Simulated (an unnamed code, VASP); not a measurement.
## MoS2 in VASP and in the unnamed code

Contents of INCAR:

```
  PREC = Accurate
  ENCUT = 520
  EDIFF = 1E-7
  ISMEAR = 0
  SIGMA = 0.02
  LREAL = F
  LASPH = T
  NELM = 100
  ALGO = Normal
  ISIF = 2
  LWAVE = F
  LCHARG = F
  GGA = PE
  IVDW = 12
  NBANDS = 35
```

File KPOINTS:

```
regular mesh
0
Gamma
  12 12 4
```

POSCAR

```
MoS2
1.0
    3.2122716446      0.0000000000      0.0000000000
   -1.6061358223      2.7819088481      0.0000000000
    0.0000000000      0.0000000000     12.0102482456
Mo S
2 4
Direct
    0.6666666667      0.3333333333      0.2500107565
    0.3333333333      0.6666666667      0.7499892435
    0.3333333333      0.6666666667      0.3786586737
    0.6666666667      0.3333333333      0.8786372439
    0.3333333333      0.6666666667      0.1213627561
    0.6666666667      0.3333333333      0.6213413263
```

Input for the unnamed code:

```yaml
crystal:
  lattice:
    - [3.2122716446, 0.0, 0.0]
    - [-1.6061358223, 2.7819088481, 0.0]
    - [0.0, 0.0, 12.0102482456]
  atoms:
    - { symbol: Mo, position: [0.6666666667, 0.3333333333, 0.2500107565] }
    - { symbol: Mo, position: [0.3333333333, 0.6666666667, 0.7499892435] }
    - { symbol: S, position: [0.3333333333, 0.6666666667, 0.3786586737] }
    - { symbol: S, position: [0.6666666667, 0.3333333333, 0.8786372439] }
    - { symbol: S, position: [0.3333333333, 0.6666666667, 0.1213627561] }
    - { symbol: S, position: [0.6666666667, 0.3333333333, 0.6213413263] }
basis:
  ecutwfc: 420
kpoints:
  mp_grid: { grid: [12, 12, 4] }
  band_path: { path: [VBM, CBM], npoints: 2 }
hamiltonian:
  xc: pbe
  dispersion: d3bj
scf:
  occupations: { method: gaussian, width: 0.02 }
output:
  forces: true
  stress: true
  eigenvalues: true
checkpoint:
  read: start.run
  write: ck
  compress: false
  write_wavefunctions: false
  write_every: 100000
```

Alike in both runs: task single point; functional PBE; dispersion D3(BJ); k mesh 12 × 12 × 4; occupations gaussian, width 0.02 eV; no spin polarisation.

```csv
,VASP,unnamed code
version,VASP 6.6.1,unnamed code
potentials or method,"VASP PAW PBE potentials, release 64 (Mo_sv, S)","scalar-relativistic, plane waves, PAW"
plane-wave cutoff (eV),520,420
valence electrons in the cell,52,52
```

VASP gave:

* gap on the k mesh at the Fermi level (eV): 0.69
* least direct gap on the mesh (eV): 1.49
* pressure (GPa): -3.6
* traceless stress, the component that is largest in VASP (GPa): 3.48
* rms of the force components (eV/Å): 0.006

Task: Estimate the unnamed code's values.

Result: gap on the k mesh at the Fermi level (eV): 0.67; least direct gap on the mesh (eV): 1.49; pressure (GPa): -3.5; traceless stress, the component that is largest in VASP (GPa): 3.51; rms of the force components (eV/Å): 0.000.

Atom by atom the forces differ by 0.006 eV/Å (rms over components).

How long it took:

|  | VASP | unnamed code |
| --- | --- | --- |
| wall time | not given | 9.7 s |
| run on | 1 core | 1 thread |
| processor | Intel Xeon Platinum 8124M (Skylake/Cascade Lake) | Intel Xeon 6975P-C (Granite Rapids) |
| launch command | `mpirun -np 1 vasp_std > vasp.out` | `dft run input.yaml --threads 1 --pin off --max-ram 2560MiB --backend cpu --events-out ev --progress --plain --runs-dir out` |

Each time is that of a single run on a shared host, so it is rough. A time includes anything else that the run computed. The unnamed code was a development build. These times show the scale of the cost.
